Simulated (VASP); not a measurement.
# ScH3 (P6_3/mmc) in VASP: a series of runs

The runs below take ScH3 through single point, relaxation of cell and atoms, with PBE.

Program: VASP 6.6.1. These are calculated values, not measurements. Logs are shortened: lines on timing, memory, paths and dates and some standing lists are left out, and cuts for length are marked.

### Step 1. The cell of the first run

Symmetry: P6_3/mmc, No. 194, hexagonal system. Conventional cell: a = 3.361 Å, b = 3.361 Å, c = 6.098 Å, α = 90.00°, β = 90.00°, γ = 120.00°. Sc (site symmetry -6m2) has 11 H at 1.94 to 2.16 Å within 2.6 Å. H (site symmetry -6m2) has 3 Sc at 1.94 Å and 6 H at 2.16 Å within 2.6 Å. Within 2.5 Å of H (site symmetry 3m) lie 7 H at 1.92 to 2.24 Å and 4 Sc at 2.09 to 2.16 Å.

### Step 2. Single point, PBE

The input, INCAR:

```
SYSTEM = ScH3
PREC = Accurate
ENCUT = 520
EDIFF = 1E-6
ISMEAR = 0
SIGMA = 0.1
LREAL = .FALSE.
LASPH = .TRUE.
NELM = 100
ALGO = Normal
ISIF = 2
LWAVE = .FALSE.
LCHARG = .FALSE.
GGA = PE
NBANDS = 24
```

The input, KPOINTS:

```
Automatic mesh
0
G
  12 12 6
  0 0 0
```

The input, POSCAR:

```
ScH3
1.0
    3.3605609869      0.0000000000      0.0000000000
   -1.6802804934      2.9103311856      0.0000000000
    0.0000000000      0.0000000000      6.0977925497
Sc H
2 6
Direct
    0.3333333333      0.6666666667      0.2500000000
    0.6666666667      0.3333333333      0.7500000000
    0.0000000000      0.0000000000      0.2500000000
    0.3333333333      0.6666666667      0.5925379107
    0.3333333333      0.6666666667      0.9074620893
    0.0000000000      0.0000000000      0.7500000000
    0.6666666667      0.3333333333      0.4074620893
    0.6666666667      0.3333333333      0.0925379107
```

Potentials or basis: VASP PAW PBE potentials, release 64 (Sc_sv, H).

The run is started by

```
$ cat potpaw_PBE.64/Sc_sv/POTCAR potpaw_PBE.64/H/POTCAR > POTCAR
$ mpirun -np 1 vasp_std > vasp.out
```

OUTCAR:

```text
SYSTEM = ScH3
   PREC = Accurate
   ENCUT = 520
   EDIFF = 1E-6
   ISMEAR = 0
   LREAL = .FALSE.
   LASPH = .TRUE.
   NELM = 100
   ISIF = 2
   GGA = PE

 ion  position               nearest neighbor table
   1  0.333  0.667  0.250-   3 1.94   3 1.94   3 1.94   5 2.09   4 2.09
   2  0.667  0.333  0.750-   6 1.94   6 1.94   6 1.94   8 2.09   7 2.09
   3  0.000  0.000  0.250-   1 1.94   1 1.94   1 1.94
   4  0.333  0.667  0.593-   1 2.09
   5  0.333  0.667  0.907-   1 2.09
   6  0.000  0.000  0.750-   2 1.94   2 1.94   2 1.94
   7  0.667  0.333  0.407-   2 2.09
   8  0.667  0.333  0.093-   2 2.09

  LATTYP: Found a hexagonal cell.
 ALAT       =     3.3605609869
 C/A-ratio  =     1.8145162589

  Lattice vectors:

 A1 = (   3.3605609869,   0.0000000000,   0.0000000000)
 A2 = (  -1.6802804934,   2.9103311856,   0.0000000000)
 A3 = (   0.0000000000,   0.0000000000,   6.0977925497)

Analysis of symmetry for initial positions (statically):
=====================================================================
 Subroutine PRICEL returns:
 Original cell was already a primitive cell.

 Routine SETGRP: Setting up the symmetry group for a
 hexagonal supercell.

 Subroutine GETGRP returns: Found 24 space group operations
 (whereof 12 operations were pure point group operations)
 out of a pool of 24 trial point group operations.

The static configuration has the point symmetry D_3d.
 The point group associated with its full space group is D_6h.

Analysis of symmetry for dynamics (positions and initial velocities):
=====================================================================
 Subroutine PRICEL returns:
 Original cell was already a primitive cell.

 Routine SETGRP: Setting up the symmetry group for a
 hexagonal supercell.

 Subroutine GETGRP returns: Found 24 space group operations
 (whereof 12 operations were pure point group operations)
 out of a pool of 24 trial point group operations.

The dynamic configuration has the point symmetry D_3d.
 The point group associated with its full space group is D_6h.

 Subroutine INISYM returns: Found 24 space group operations
 (whereof 12 operations are pure point group operations),
 and found     1 'primitive' translations

----------------------------------------------------------------------------------------

                                     Primitive cell

  volume of cell :      59.6385

  direct lattice vectors                    reciprocal lattice vectors
     3.360560987  0.000000000  0.000000000     0.297569365  0.171801753  0.000000000
    -1.680280493  2.910331186  0.000000000     0.000000000  0.343603506  0.000000000
     0.000000000  0.000000000  6.097792550     0.000000000  0.000000000  0.163993772

  length of vectors
     3.360560987  3.360560987  6.097792550     0.343603506  0.343603506  0.163993772

  position of ions in fractional coordinates (direct lattice)
     0.333333333  0.666666667  0.250000000
     0.666666667  0.333333333  0.750000000
     0.000000000  0.000000000  0.250000000
     0.333333333  0.666666667  0.592537911
     0.333333333  0.666666667  0.907462089
     0.000000000  0.000000000  0.750000000
     0.666666667  0.333333333  0.407462089
     0.666666667  0.333333333  0.092537911

  ion indices of the primitive-cell ions
   primitive index   ion index
                 1           1
                 2           2
                 3           3
                 4           4
                 5           5
                 6           6
                 7           7
                 8           8

----------------------------------------------------------------------------------------

 KPOINTS: Automatic mesh

Automatic generation of k-mesh.
 Grid dimensions read from file:
 generate k-points for:   12   12    6

 Generating k-lattice:

  Cartesian coordinates                     Fractional coordinates (reciprocal lattice)
     0.024797447  0.014316813  0.000000000     0.083333333 -0.000000000  0.000000000
     0.000000000  0.028633626  0.000000000     0.000000000  0.083333333  0.000000000
     0.000000000  0.000000000  0.027332295     0.000000000  0.000000000  0.166666667

  Length of vectors
     0.028633626  0.028633626  0.027332295

  Shift w.r.t. Gamma in fractional coordinates (k-lattice)
     0.000000000  0.000000000  0.000000000

 Subroutine IBZKPT returns following result:
 ===========================================

 Found     76 irreducible k-points:

 Following reciprocal coordinates:
            Coordinates               Weight
  0.000000  0.000000  0.000000      1.000000
  0.083333  0.000000  0.000000      6.000000
  0.166667  0.000000  0.000000      6.000000
  0.250000  0.000000  0.000000      6.000000
  0.333333  0.000000  0.000000      6.000000
  0.416667 -0.000000  0.000000      6.000000
[... 16 lines left out ...]
  0.250000  0.000000  0.166667     12.000000
  0.333333  0.000000  0.166667     12.000000
 [... further k-points ...]
   k-points           NKPTS =     76   k-points in BZ     NKDIM =     76   number of bands    NBANDS=     24
   number of dos      NEDOS =    301   number of ions     NIONS =      8
   total plane-waves  NPLWV =  37632
   dimension x,y,z NGX =    28 NGY =   28 NGZ =   48
   dimension x,y,z NGXF=    56 NGYF=   56 NGZF=   96
   ions per type =               2   6
   NGX,Y,Z   is equivalent  to a cutoff of  13.85, 13.85, 13.09 a.u.
   NGXF,Y,Z  is equivalent  to a cutoff of  27.70, 27.70, 26.17 a.u.
 SYSTEM =  ScH3
   PREC   = accura    normal or accurate (medium, high low for compatibility)
   ISTART =      0    job   : 0-new  1-cont  2-samecut
   ICHARG =      2    charge: 1-file 2-atom 10-const
   ISPIN  =      1    spin polarized calculation?
   LNONCOLLINEAR =      F non collinear calculations
   LSORBIT =      F    spin-orbit coupling
   LASPH  =      T    aspherical Exc in radial PAW
   ENCUT  =  520.0 eV  38.22 Ry    6.18 a.u.   6.25  6.25 11.34*2*pi/ulx,y,z
   NELM   =    100;   NELMIN=  2; NELMDL= -5     # of ELM steps
   EDIFF  = 0.1E-05   stopping-criterion for ELM
   LREAL  =      F    real-space projection
[... 7 lines left out ...]
   TEBEG  =    0.0;   TEEND  =   0.0 temperature during run
   PSTRESS=    0.0 pullay stress
   NELECT =      28.0000    total number of electrons
   NUPDOWN=      -1.0000    fix difference up-down
   EMIN   =  10.00;   EMAX   =-10.00  energy-range for DOS
   EFERMI =   0.00;   METHOD = LEGACY
   ISMEAR =     0;   SIGMA  =   0.10  broadening in eV -4-tet -1-fermi 0-gaus
   EFERMI_NEDOS =   21; number of points for ismear=-14 and -15
   IALGO  =     38    algorithm
   IMIX   =      4    mixing-type and parameters
     AMIX     =   0.40;   BMIX     =  1.00
     AMIX_MAG =   1.60;   BMIX_MAG =  1.00
  volume/ion in A,a.u.               =       7.45        50.31
  Fermi-wavevector in a.u.,A,eV,Ry     =   1.272385  2.404459 22.027339  1.618964
  Thomas-Fermi vector in A             =   2.405266
   LORBIT       =      0    0 simple, 1 ext, 2 COOP (PROOUT), +10 PAW based schemes
   GGA     = PE    functional components
   LHFCALC =     F    Hartree Fock is set to
   AEXX    =    0.0000 exact exchange contribution
   IVDW    =     0    specifies the selected vdW correction
   LEPSILON=     F    determine dielectric tensor
   LRPA    =     F    only Hartree local field effects (RPA)
 non-spin polarized calculation
 Gauss-broadening in eV      SIGMA  =   0.10
  energy-cutoff  :      520.00
  volume of cell :       59.64
 maximum number of plane-waves:      1631
 NGX is ok and might be reduce to    28
   NGX = 13   NGY = 13   NGZ = 23

 number of electron      28.0000006 magnetization

 Free energy of the ion-electron system (eV)
  ---------------------------------------------------
  ext. energy  EPLUGINS =         0.00000000
  ---------------------------------------------------
  free energy    TOTEN  =       -36.90116819 eV

  energy without entropy =      -36.89926476  energy(sigma->0) =      -36.90021647

 E-fermi :   3.5921     XC(G=0): -10.4743

 val. band max:        3.5234582203   @ k =   0.3333   0.2500   0.1667
 cond. band min:       3.7194167592   @ k =   0.0833   0.0833   0.0000
 fundamental gap:      0.1959585389
 Fermi energy:         3.5920524141

 k-point     1 :       0.0000    0.0000    0.0000
  band No.  band energies     occupation
      1     -45.8563      2.00000
      2     -45.8372      2.00000
      3     -24.6402      2.00000
      4     -24.4419      2.00000
      5     -24.3397      2.00000
      6     -24.3397      2.00000
[... 16 lines left out ...]
     23       7.4526      0.00000
     24       8.2062      0.00000

 k-point     2 :       0.0833    0.0000    0.0000
  band No.  band energies     occupation
      1     -45.8538      2.00000
      2     -45.8353      2.00000
      3     -24.6343      2.00000
      4     -24.4421      2.00000
      5     -24.3600      2.00000
      6     -24.3444      2.00000
[... 16 lines left out ...]
     23       7.9414      0.00000
     24       8.2360      0.00000

 k-point     3 :       0.1667    0.0000    0.0000
  band No.  band energies     occupation
      1     -45.8469      2.00000
      2     -45.8301      2.00000
      3     -24.6178      2.00000
      4     -24.4434      2.00000
      5     -24.4154      2.00000
      6     -24.3992      2.00000
[... 16 lines left out ...]
     23       8.5043      0.00000
     24       8.9419      0.00000
[... 514 lines left out ...]
 k-point    23 :       0.2500    0.0000    0.1667
  band No.  band energies     occupation
      1     -45.8364      2.00000
      2     -45.8241      2.00000
      3     -24.5873      2.00000
      4     -24.4909      2.00000
      5     -24.4815      2.00000
      6     -24.4452      2.00000
[... 16 lines left out ...]
     23       9.0306      0.00000
     24       9.8362      0.00000

 k-point    24 :       0.3333    0.0000    0.1667
  band No.  band energies     occupation
      1     -45.8267      2.00000
      2     -45.8172      2.00000
      3     -24.5832      2.00000
      4     -24.5557      2.00000
      5     -24.5369      2.00000
      6     -24.4554      2.00000
[... 16 lines left out ...]
     23       8.9826      0.00000
     24      10.4565      0.00000

 [... further k-points ...]
[... 5 lines left out ...]
  --------------------------------------------------------------------------------------
  -------------------------------------------------------------------------------------
  Total        0.0642033      0.0642033      0.0122315      0.0000000      0.0000000     -0.0000000
  in kB        1.7248094      1.7248094      0.3285974      0.0000000      0.0000000     -0.0000000
  external PRESSURE =       1.2594054 kB  Pullay stress =       0.0000000 kB

 VOLUME and BASIS-vectors are now :
 -----------------------------------------------------------------------------
  energy-cutoff  :      520.00
  volume of cell :       59.64
      direct lattice vectors                 reciprocal lattice vectors
     3.360560987  0.000000000  0.000000000     0.297569365  0.171801753  0.000000000
    -1.680280493  2.910331186  0.000000000     0.000000000  0.343603506  0.000000000
     0.000000000  0.000000000  6.097792550     0.000000000  0.000000000  0.163993772

 POSITION                                       TOTAL-FORCE (eV/Angst)
 -----------------------------------------------------------------------------------
     -0.00000      1.94022      1.52445        -0.000000      0.000000     -0.000000
      1.68028      0.97011      4.57334         0.000000     -0.000000     -0.000000
      0.00000      0.00000      1.52445        -0.000000      0.000000     -0.000000
     -0.00000      1.94022      3.61317         0.000000     -0.000000     -0.001923
     -0.00000      1.94022      5.53352         0.000000     -0.000000      0.001923
      0.00000      0.00000      4.57334         0.000000      0.000000     -0.000000
      1.68028      0.97011      2.48462        -0.000000      0.000000      0.001923
      1.68028      0.97011      0.56428        -0.000000      0.000000     -0.001923
 -----------------------------------------------------------------------------------
    total drift:                               -0.000000      0.000000     -0.000000

  FREE ENERGIE OF THE ION-ELECTRON SYSTEM (eV)
  ---------------------------------------------------
  free  energy   TOTEN  =       -36.9011681928 eV

  energy  without entropy=      -36.8992647552  energy(sigma->0) =      -36.90021647
```

Run time: 3 min. Hardware: 1 thread of Oxide Virtual Turin-like, shared host; peak memory 0.21 GiB.

What came out:

```yaml
Free_energy: -36.9012 eV
Pressure: 0.1 GPa
Band_gap_on_the_k_mesh: zero (bands 14 and 15 overlap by 1.70 eV)
```

Stress tensor (GPa, compression positive):
```
0.17 0.00 0.00
0.00 0.17 0.00
0.00 0.00 0.03
```

[end of part 1 of 2]

The gap in the log of VASP goes by the Fermi energy; the results here count the filled bands.